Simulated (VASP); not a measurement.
# MnCu2S4 (C2/m) in VASP: single point with r2SCAN

Aim: the single point of MnCu2S4 with r2SCAN.

Everything below comes from runs of VASP 6.6.1. Logs are shortened: lines on timing, memory, paths and dates and some standing lists are left out, and cuts for length are marked.

**1. The cell of the first run**

Symmetry: C2/m, No. 12, monoclinic system. Conventional cell: a = 13.420 Å, b = 3.458 Å, c = 5.989 Å, α = 90.00°, β = 116.40°, γ = 90.00°. Within 3.3 Å of Mn (site symmetry 2/m) lie 6 S at 2.50 Å and 2 Cu at 3.00 Å. Within 3.3 Å of Cu (site symmetry m) lie 6 S at 2.50 Å and 1 Mn at 3.00 Å. S (site symmetry m) has 3 Cu at 2.50 Å and 2 Mn at 2.50 Å within 3.3 Å. Within 3.3 Å of S (site symmetry m) lie 3 Cu at 2.50 Å and 1 Mn at 2.50 Å.

**2. Single point, r2SCAN**

Input file POSCAR:

```
MnCu2S4
1.0
    0.0000000000      3.4576180200      0.0000000000
    5.9887121300      0.0000000000      0.0000000000
   -2.9838629600      1.7288095200     -6.0098275700
Mn Cu S
1 2 4
Direct
    0.0000000000      0.0000000000      0.0000000000
    0.2500000000      0.7500000000      0.5000000000
    0.7500000000      0.2500000000      0.5000000000
    0.3750000000      0.9583300000      0.2500000000
    0.6250000000      0.0416700000      0.7500000000
    0.8750000000      0.4583300000      0.2500000000
    0.1250000000      0.5416700000      0.7500000000
```

Input file INCAR.step1:

```
SYSTEM = MnCu2S4
PREC     = Accurate       ! precision mode
ENCUT    = 520            ! plane-wave cutoff, eV
ISMEAR   = -1             ! smearing method
SIGMA    = 0.1            ! smearing width, eV
LREAL    = .False.        ! projectors in reciprocal space
LASPH    = .True.         ! aspherical terms in the spheres
NELM     = 80             ! most SCF steps
NBANDS   = 38             ! bands
GGA      = PE             ! functional
ALGO     = Normal         ! electronic algorithm
EDIFF    = 1E-4           ! SCF threshold, eV
LWAVE    = .True.         ! write WAVECAR
LCHARG   = .False.        ! write CHGCAR
```

Input file INCAR.step2:

```
SYSTEM = MnCu2S4
PREC     = Accurate       ! precision mode
ENCUT    = 520            ! plane-wave cutoff, eV
EDIFF    = 1E-6           ! SCF threshold, eV
ISMEAR   = -1             ! smearing method
SIGMA    = 0.1            ! smearing width, eV
LREAL    = .False.        ! projectors in reciprocal space
LASPH    = .True.         ! aspherical terms in the spheres
NELM     = 80             ! most SCF steps
ALGO     = Normal         ! electronic algorithm
ISIF     = 2              ! what is computed and relaxed
LWAVE    = .False.        ! write WAVECAR
LCHARG   = .False.        ! write CHGCAR
METAGGA  = R2SCAN         ! meta-GGA
LMIXTAU  = .True.       
NBANDS   = 38             ! bands
ISTART   = 1
```

Input file KPOINTS:

```
Automatic mesh
0
Gamma
  5 4 5
  0 0 0
```

Potentials or basis: VASP PAW PBE potentials, release 64 (Mn_pv, Cu, S).

Command:

```sh
$ cat potpaw_PBE.64/Mn_pv/POTCAR potpaw_PBE.64/Cu/POTCAR potpaw_PBE.64/S/POTCAR > POTCAR
$ cp INCAR.step1 INCAR
$ mpirun -np 1 vasp_std > vasp.out
$ cp INCAR.step2 INCAR
$ mpirun -np 1 vasp_std > vasp.out
```

OUTCAR:

```text
SYSTEM = MnCu2S4
   PREC = Accurate
   ENCUT = 520
   EDIFF = 1E-6
   ISMEAR = -1
   LREAL = .False.
   LASPH = .True.
   NELM = 80
   ISIF = 2
   METAGGA = R2SCAN
   ISTART = 1

 ion  position               nearest neighbor table
   1  0.000  0.000  0.000-   5 2.50   4 2.50   5 2.50   4 2.50   7 2.50   6 2.50
   2  0.250  0.750  0.500-   4 2.50   7 2.50   6 2.50   5 2.50   5 2.50   6 2.50
   3  0.750  0.250  0.500-   5 2.50   6 2.50   4 2.50   7 2.50   7 2.50   4 2.50
   4  0.375  0.958  0.250-   2 2.50   1 2.50   1 2.50   3 2.50   3 2.50
   5  0.625  0.042  0.750-   3 2.50   1 2.50   1 2.50   2 2.50   2 2.50
   6  0.875  0.458  0.250-   3 2.50   2 2.50   2 2.50   1 2.50
   7  0.125  0.542  0.750-   2 2.50   3 2.50   3 2.50   1 2.50

  LATTYP: Found a base centered monoclinic cell.
 ALAT       =    13.4196073840
 B/A-ratio  =     0.2576541862
 C/A-ratio  =     0.4462658227
 COS(beta)  =    -0.4447019759

  Lattice vectors:

 A1 = (  -2.9838629600,  -1.7288085000,  -6.0098275700)
 A2 = (  -2.9838629600,   1.7288095200,  -6.0098275700)
 A3 = (   5.9887121300,   0.0000000000,   0.0000000000)

Analysis of symmetry for initial positions (statically):
=====================================================================
 Subroutine PRICEL returns:
 Original cell was already a primitive cell.

 Routine SETGRP: Setting up the symmetry group for a
 base centered monoclinic supercell.

 Subroutine GETGRP returns: Found  4 space group operations
 (whereof  4 operations were pure point group operations)
 out of a pool of  4 trial point group operations.

The static configuration has the point symmetry C_2h.

Analysis of symmetry for dynamics (positions and initial velocities):
=====================================================================
 Subroutine PRICEL returns:
 Original cell was already a primitive cell.

 Routine SETGRP: Setting up the symmetry group for a
 base centered monoclinic supercell.

 Subroutine GETGRP returns: Found  4 space group operations
 (whereof  4 operations were pure point group operations)
 out of a pool of  4 trial point group operations.

The dynamic configuration has the point symmetry C_2h.

 Subroutine INISYM returns: Found  4 space group operations
 (whereof  4 operations are pure point group operations),
 and found     1 'primitive' translations

----------------------------------------------------------------------------------------

                                     Primitive cell

  volume of cell :     124.4436

  direct lattice vectors                    reciprocal lattice vectors
     0.000000000  3.457618020  0.000000000     0.000000000  0.289216447  0.083197087
     5.988712130  0.000000000  0.000000000     0.166980810  0.000000000 -0.082905516
    -2.983862960  1.728809520 -6.009827570     0.000000000  0.000000000 -0.166394125

  length of vectors
     3.457618020  5.988712130  6.928942772     0.300945026  0.186429384  0.166394125

  position of ions in fractional coordinates (direct lattice)
     0.000000000  0.000000000  0.000000000
     0.250000000  0.750000000  0.500000000
     0.750000000  0.250000000  0.500000000
     0.375000000  0.958330000  0.250000000
     0.625000000  0.041670000  0.750000000
     0.875000000  0.458330000  0.250000000
     0.125000000  0.541670000  0.750000000

  ion indices of the primitive-cell ions
   primitive index   ion index
                 1           1
                 2           2
                 3           3
                 4           4
                 5           5
                 6           6
                 7           7

----------------------------------------------------------------------------------------

 KPOINTS: Automatic mesh

Automatic generation of k-mesh.
 Grid dimensions read from file:
 generate k-points for:    5    4    5

 Generating k-lattice:

  Cartesian coordinates                     Fractional coordinates (reciprocal lattice)
     0.000000000  0.057843289  0.016639417     0.200000000  0.000000000  0.000000000
     0.041745202  0.000000000 -0.020726379     0.000000000  0.250000000  0.000000000
     0.000000000  0.000000000 -0.033278825     0.000000000  0.000000000  0.200000000

  Length of vectors
     0.060189005  0.046607346  0.033278825

  Shift w.r.t. Gamma in fractional coordinates (k-lattice)
     0.000000000  0.000000000  0.000000000

 Subroutine IBZKPT returns following result:
 ===========================================

 Found     33 irreducible k-points:

 Following reciprocal coordinates:
            Coordinates               Weight
  0.000000  0.000000  0.000000      1.000000
  0.200000  0.000000 -0.000000      4.000000
  0.400000  0.000000 -0.000000      4.000000
  0.000000  0.250000  0.000000      2.000000
  0.200000  0.250000 -0.000000      4.000000
  0.400000  0.250000 -0.000000      4.000000
[... 16 lines left out ...]
 -0.200000  0.500000  0.200000      4.000000
  0.000000 -0.250000  0.200000      2.000000
 [... further k-points ...]
   k-points           NKPTS =     33   k-points in BZ     NKDIM =     33   number of bands    NBANDS=     38
   number of dos      NEDOS =    301   number of ions     NIONS =      7
   total plane-waves  NPLWV =  72576
   dimension x,y,z NGX =    28 NGY =   48 NGZ =   54
   dimension x,y,z NGXF=    56 NGYF=   96 NGZF=  108
   ions per type =               1   2   4
   NGX,Y,Z   is equivalent  to a cutoff of  13.46, 13.32, 12.96 a.u.
   NGXF,Y,Z  is equivalent  to a cutoff of  26.93, 26.65, 25.91 a.u.
 SYSTEM =  MnCu2S4
   PREC   = accura    normal or accurate (medium, high low for compatibility)
   ISTART =      1    job   : 0-new  1-cont  2-samecut
   ICHARG =      0    charge: 1-file 2-atom 10-const
   ISPIN  =      1    spin polarized calculation?
   LNONCOLLINEAR =      F non collinear calculations
   LSORBIT =      F    spin-orbit coupling
   LASPH  =      T    aspherical Exc in radial PAW
   ENCUT  =  520.0 eV  38.22 Ry    6.18 a.u.   6.43 11.14 12.88*2*pi/ulx,y,z
   NELM   =     80;   NELMIN=  2; NELMDL=  0     # of ELM steps
   EDIFF  = 0.1E-05   stopping-criterion for ELM
   LREAL  =      F    real-space projection
   EDIFFG = 0.1E-04   stopping-criterion for IOM
   NSW    =      0    number of steps for IOM
   IBRION =     -1    ionic relax: 0-MD 1-quasi-New 2-CG
   NFREE  =      0    steps in history (QN), initial steepest desc. (CG)
   ISIF   =      2    stress and relaxation
   ISYM   =      2    0-nonsym 1-usesym 2-fastsym
   POTIM  = 0.5000    time-step for ionic-motion
   TEBEG  =    0.0;   TEEND  =   0.0 temperature during run
   PSTRESS=    0.0 pullay stress
   NELECT =      59.0000    total number of electrons
   NUPDOWN=      -1.0000    fix difference up-down
   EMIN   =  10.00;   EMAX   =-10.00  energy-range for DOS
   EFERMI =   0.00;   METHOD = LEGACY
   ISMEAR =    -1;   SIGMA  =   0.10  broadening in eV -4-tet -1-fermi 0-gaus
   EFERMI_NEDOS =   21; number of points for ismear=-14 and -15
   IALGO  =     38    algorithm
   IMIX   =      4    mixing-type and parameters
     AMIX     =   0.40;   BMIX     =  1.00
     AMIX_MAG =   1.60;   BMIX_MAG =  1.00
  volume/ion in A,a.u.               =      17.78       119.97
  Fermi-wavevector in a.u.,A,eV,Ry     =   1.276541  2.412312 22.171459  1.629556
  Thomas-Fermi vector in A             =   2.409191
   LORBIT       =      0    0 simple, 1 ext, 2 COOP (PROOUT), +10 PAW based schemes
   METAGGA = R2SCAN    functional components
   LHFCALC =     F    Hartree Fock is set to
   AEXX    =    0.0000 exact exchange contribution
   IVDW    =     0    specifies the selected vdW correction
   LEPSILON=     F    determine dielectric tensor
   LRPA    =     F    only Hartree local field effects (RPA)
 non-spin polarized calculation
  energy-cutoff  :      520.00
  volume of cell :      124.44
 maximum number of plane-waves:      3374
 NGX is ok and might be reduce to    28
   NGX = 13   NGY = 23   NGZ = 25

 number of electron      58.9999983 magnetization

 Free energy of the ion-electron system (eV)
  ---------------------------------------------------
  ext. energy  EPLUGINS =         0.00000000
  ---------------------------------------------------
  free energy    TOTEN  =       -68.04069183 eV

  energy without entropy =      -67.71057481  energy(sigma->0) =      -67.87563332

 E-fermi :   4.6242     XC(G=0): -10.9669

 val. band max:        4.6225066524   @ k =  -0.2000   0.2500   0.2000
 cond. band min:       4.6359968864   @ k =  -0.4000   0.0000   0.2000
 fundamental gap:      0.0134902340
 Fermi energy:         4.6242410449

 k-point     1 :       0.0000    0.0000    0.0000
  band No.  band energies     occupation
      1     -45.2298      2.00000
      2     -45.1968      2.00000
      3     -45.0924      2.00000
      4      -9.8265      2.00000
      5      -8.4937      2.00000
      6      -8.0464      2.00000
[... 30 lines left out ...]
     37      10.4765      0.00000
     38      10.6209      0.00000

 k-point     2 :       0.2000    0.0000   -0.0000
  band No.  band energies     occupation
      1     -45.2295      2.00000
      2     -45.1964      2.00000
      3     -45.0962      2.00000
      4      -9.4823      2.00000
      5      -8.3805      2.00000
      6      -7.9528      2.00000
[... 30 lines left out ...]
     37      11.3088      0.00000
     38      11.8793      0.00000

 k-point     3 :       0.4000    0.0000   -0.0000
  band No.  band energies     occupation
      1     -45.2291      2.00000
      2     -45.1956      2.00000
      3     -45.1023      2.00000
      4      -8.6558      2.00000
      5      -8.1721      2.00000
      6      -7.8871      2.00000
[... 30 lines left out ...]
     37      11.1900      0.00000
[... 781 lines left out ...]
 k-point    23 :      -0.2000    0.5000    0.2000
  band No.  band energies     occupation
      1     -45.2295      2.00000
      2     -45.1964      2.00000
      3     -45.0962      2.00000
      4      -8.9826      2.00000
      5      -8.6375      2.00000
      6      -8.3197      2.00000
[... 30 lines left out ...]
     37      11.3640      0.00000
     38      12.1237      0.00000

 k-point    24 :       0.0000   -0.2500    0.2000
  band No.  band energies     occupation
      1     -45.2298      2.00000
      2     -45.1968      2.00000
      3     -45.0925      2.00000
      4      -9.6514      2.00000
      5      -8.5266      2.00000
      6      -8.2349      2.00000
[... 30 lines left out ...]
     37      11.1077      0.00000
     38      11.4142      0.00000

 [... further k-points ...]

------------------------ aborting loop because EDIFF is reached ----------------------------------------

  FORCE on cell =-STRESS in cart. coord.  units (eV):
  Direction    XX          YY          ZZ          XY          YZ          ZX
  --------------------------------------------------------------------------------------
  -------------------------------------------------------------------------------------
  Total       -8.6449545     -8.2637707    -14.5788626     -0.0000000      0.0000012      0.5198072
  in kB     -111.3014523   -106.3938137   -187.6989149     -0.0000006      0.0000159      6.6923767
  external PRESSURE =    -135.1313936 kB  Pullay stress =       0.0000000 kB

 VOLUME and BASIS-vectors are now :
 -----------------------------------------------------------------------------
  energy-cutoff  :      520.00
  volume of cell :      124.44
      direct lattice vectors                 reciprocal lattice vectors
     0.000000000  3.457618020  0.000000000     0.000000000  0.289216447  0.083197087
     5.988712130  0.000000000  0.000000000     0.166980810  0.000000000 -0.082905516
    -2.983862960  1.728809520 -6.009827570     0.000000000  0.000000000 -0.166394125

 POSITION                                       TOTAL-FORCE (eV/Angst)
 -----------------------------------------------------------------------------------
      0.00000      0.00000      0.00000        -0.000000      0.000000     -0.000000
      2.99960      1.72881     -3.00491        -0.861707     -0.000000      0.358187
      0.00525      3.45762     -3.00491         0.861707      0.000000     -0.358187
      4.99320      1.72881     -1.50246         0.629554     -0.000000      0.651908
     -1.98835      3.45762     -4.50737        -0.629554      0.000000     -0.651908
      1.99884      3.45762     -1.50246        -0.945552     -0.000000      0.083720
      1.00601      1.72881     -4.50737         0.945552      0.000000     -0.083720
 -----------------------------------------------------------------------------------
    total drift:                                0.000000      0.000000     -0.000000

  FREE ENERGIE OF THE ION-ELECTRON SYSTEM (eV)
  ---------------------------------------------------
  free  energy   TOTEN  =       -68.0406918317 eV

  energy  without entropy=      -67.7105748102  energy(sigma->0) =      -67.87563332
```

It took 12 min on 1 thread of Intel Xeon Platinum 8124M at 3.00GHz (Skylake/Cascade Lake), shared host; peak memory 0.36 GiB.

Results:

- Free energy: -68.0407 eV
- Pressure: -13.5 GPa
- Largest force: 0.949 eV/Å
- Band gap on the k mesh: zero (an odd number of electrons rules out a gap without spin polarisation)

Forces in eV/Å, atoms in the order of the input:
```
Mn   0.000  0.000  0.000
Cu  -0.862  0.000  0.358
Cu   0.862  0.000 -0.358
S    0.630  0.000  0.652
S   -0.630  0.000 -0.652
S   -0.946  0.000  0.084
S    0.946  0.000 -0.084
```

Stress tensor (GPa, compression positive):
```
-11.13   0.00   0.67
  0.00 -10.64   0.00
  0.67   0.00 -18.77
```

Levels at points of the mesh, in eV from the Fermi level:
| k point | band 27 | band 28 | band 29 | band 30 | band 31 | band 32 | band 33 | band 34 |
| --- | --- | --- | --- | --- | --- | --- | --- | --- |
| (0.00, 0.00, 0.00) | -0.48 | -0.35 | 0.05 | 0.12 | 0.26 | 0.26 | 1.83 | 2.02 |
| (0.00, 0.50, 0.00) | -0.75 | -0.33 | 0.13 | 0.33 | 0.37 | 0.48 | 0.92 | 1.73 |

Caveat: the k points lie up to 0.38 Å⁻¹ apart, too coarse for converged energies and pressures of a metal; the PAW data sets were made with another functional, which shifts forces and pressure a little; the run has no spin polarisation; semilocal functionals often make such compounds metallic where correlation or magnetic order opens a gap, which also shifts bond lengths. With open d or f shells a metallic result of r2SCAN can be an artefact of self-interaction; +U or a hybrid may open a gap.
